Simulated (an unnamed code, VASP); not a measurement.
# Two plane-wave programs on NbSeS

Contents of INCAR:

```
PREC     = Accurate       # precision mode
ENCUT    = 400            # plane-wave cutoff, eV
EDIFF    = 1E-6           # SCF threshold, eV
ISMEAR   = 0              # smearing method
SIGMA    = 0.05           # smearing width, eV
LREAL    = F              # projectors in reciprocal space
LASPH    = T              # aspherical terms in the spheres
NELM     = 120            # most SCF steps
ALGO     = Normal         # electronic algorithm
ISIF     = 2              # what is computed and relaxed
LWAVE    = F              # write WAVECAR
LCHARG   = F              # write CHGCAR
LDIPOL   = T            
IDIPOL   = 3            
DIPOL    = 0.5 0.5 0.502
GGA      = PE             # functional
IVDW     = 12             # dispersion correction
NBANDS   = 20             # bands
GGA_COMPAT= F            
NELMDL   = -8
```

Contents of KPOINTS:

```
Automatic mesh
0
Gamma
  24 24 1
```

File POSCAR:

```
NbSeS
1.0
    3.3793826654      0.0000000028      0.0000000000
   -1.6896913351      2.9266312359      0.0000000000
    0.0000000000      0.0000000000     20.2395061990
Se Nb S
1 1 1
Direct
    0.6666666667      0.3333333333      0.4199707205
    0.0000000000      0.0000000000      0.5056482278
    0.6666666667      0.3333333333      0.5800292795
```

Input for the unnamed code:

```yaml
crystal:
  lattice:
    - [3.3793826654, 2.8e-09, 0.0]
    - [-1.6896913351, 2.9266312359, 0.0]
    - [0.0, 0.0, 20.239506199]
  atoms:
    - { symbol: Se, position: [0.6666666667, 0.3333333333, 0.4199707205] }
    - { symbol: Nb, position: [0.0, 0.0, 0.5056482278] }
    - { symbol: S, position: [0.6666666667, 0.3333333333, 0.5800292795] }
basis:
  ecutwfc: 420.0
  fft_grid_basis: typed
kpoints:
  mp_grid: { grid: [24, 24, 1] }
hamiltonian:
  xc: pbe
  dispersion: d3bj
  pseudopotentials: { kind: paw }
scf:
  occupations: { method: gaussian, width: 0.05 }
output:
  forces: true
  eigenvalues: true
  band_densities:
    - { e_range: [-2.0, -1.0] }
    - { e_range: [-1.0, -0.5] }
    - { e_range: [-0.5, -0.25] }
    - { e_range: [-0.25, 0.0] }
    - { e_range: [0.0, 0.25] }
    - { e_range: [0.25, 0.5] }
    - { e_range: [0.5, 1.0] }
    - { e_range: [1.0, 1.5] }
  band_residual_tolerance: 1.0e-05
  write_potential: true
  elf: true
  write_density: true
  volumetric_format: npy
efield:
  axis: 3
  dipole_correction: true
  ramp_width: 0.04
checkpoint:
  read: start.run
  write: ck
  compress: false
  write_wavefunctions: false
  write_every: 100000
```

Alike in both runs: task single point; functional PBE; dispersion D3(BJ); k mesh 24 × 24 × 1; occupations gaussian, width 0.05 eV; no spin polarisation.

```csv
,VASP,unnamed code
version,VASP 6.6.1,unnamed code
potentials or method,"VASP PAW PBE potentials, release 64 (Se, Nb_sv, S), cutoff 400 eV","scalar-relativistic, plane waves, PAW"
valence electrons in the cell,25,35
```

The unnamed code gave:

| Item | Value |
| --- | --- |
| gap on the k mesh at the Fermi level (eV) | none |
| rms of the force components (eV/Å) | 0.013 |

Task: What did VASP give for the same quantities?

Result: gap on the k mesh at the Fermi level (eV): none; rms of the force components (eV/Å): 0.007.

Atom by atom the forces differ by 0.008 eV/Å (rms over components). A gap of «none» marks a metal or a gap that the smearing closes. VASP's potentials hold 25 valence electrons a cell and the unnamed code's 35, so a difference there can come from the potentials and not from the codes. The unnamed code's warnings: published levels not confirmed, xc potential rough in thin density.

Time and hardware:

- unnamed code: 55 s of wall time on 1 thread of an Arm Neoverse N1, started by `dft run input.yaml --threads 1 --pin off --max-ram 2211MiB --backend cpu --events-out ev --progress --plain --runs-dir out`.

Each time is that of a single run on a host shared with other jobs, which can slow it. A time includes anything else that the run computed. The unnamed code was a development build. These times show the scale of the cost.
